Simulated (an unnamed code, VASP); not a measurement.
**Two plane-wave programs on CdS**

```
Cd S
1.0
     0.00000    2.87843    2.87843
     2.87843    0.00000    2.87843
     2.87843    2.87843    0.00000
Cd S
1 1
Direct
  0.00000 0.00000 0.00000
  0.25000 0.25000 0.25000
```

Alike in both runs: functional LDA; k mesh 8 × 8 × 8; occupations fermi-dirac, width 0.02 eV; no spin polarisation.

The unnamed code relaxed the structure, and its values are those at the end. VASP's run is a single point on that final structure, the one shown.

|  | VASP | unnamed code |
| --- | --- | --- |
| version | VASP 6.6.1 | unnamed code |
| potentials or method | VASP PAW LDA potentials, release 64 (Cd, S), cutoff 520 eV | PAW plane waves |
| valence electrons in the cell | 18 | 26 |

```tsv
	VASP	unnamed code	unnamed code less VASP
gap on the k mesh at the Fermi level (eV)	0.98	0.95	-0.030
pressure (GPa)	0.5	0.0	-0.54
```

LDA's correlation is that of Perdew and Zunger in VASP and of Perdew and Wang (1992) in the unnamed code. VASP's potentials hold 18 valence electrons a cell and the unnamed code's 26, so a difference there can come from the potentials and not from the codes.

Time and hardware:

- unnamed code: 4.7 s of wall time on 2 threads of an Intel Xeon Platinum 8488C (Sapphire Rapids), started by `dft run input.yaml --threads 2 --pin off --max-ram 5632MiB --backend cpu --events-out ev --progress --plain --runs-dir out`.

Each time is that of a single run on a host shared with other jobs, which can slow it. The unnamed code's time covers its whole relaxation, of 3 steps. The unnamed code was a development build.
